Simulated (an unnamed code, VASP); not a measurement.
## Two plane-wave programs on ScGa2AsP2

```
CELL_PARAMETERS angstrom
4.93695 0.00000 0.00000
-2.46848 4.27553 0.00000
0.00000 0.00000 9.36774
ATOMIC_POSITIONS crystal
Sc 0.00000 0.00000 0.00000
Ga 0.66667 0.33333 0.50000
Ga 0.33333 0.66667 0.50000
P 0.00000 0.00000 0.75111
P 0.00000 0.00000 0.24889
As 0.00000 0.00000 0.50000
```

Alike in both runs: functional PBE; k mesh 6 × 6 × 2; occupations gaussian, width 0.1 eV; no spin polarisation.

The unnamed code relaxed the structure, and its values are those at the end. VASP's run is a single point on that final structure, the one shown.

```csv
,VASP,unnamed code
version,VASP 6.6.1,unnamed code
potentials or method,"VASP PAW PBE potentials, release 64 (Sc_sv, Ga_d, P, As)","scalar-relativistic, plane waves, PAW"
plane-wave cutoff (eV),520,420
valence electrons in the cell,52,62
```

```tsv
	VASP	unnamed code	unnamed code less VASP
gap on the k mesh at the Fermi level (eV)	none	none	-
pressure (GPa)	0.2	0.1	-0.06
rms of the force components (eV/Å)	0.001	0.005	+0.0042
```

A gap of «none» marks a metal or a gap that the smearing closes. VASP's potentials hold 52 valence electrons a cell and the unnamed code's 62, so a difference there can come from the potentials and not from the codes.

Time and hardware:

|  | unnamed code | VASP |
| --- | --- | --- |
| wall time | 120 s | not given |
| run on | 1 thread | 1 core |
| processor | Intel Xeon at 2.5 GHz (Skylake/Cascade Lake) | Intel Xeon Platinum 8488C (Sapphire Rapids) |
| launch command | `dft run input.yaml --threads 1 --pin off --max-ram 2560MiB --backend cpu --events-out ev --progress --plain --runs-dir out` | `mpirun -np 1 vasp_std > vasp.out` |

Each time is that of a single run on a shared host, so it is rough. The unnamed code's time covers its whole relaxation, of 11 steps. The unnamed code was a development build. These times show the scale of the cost.
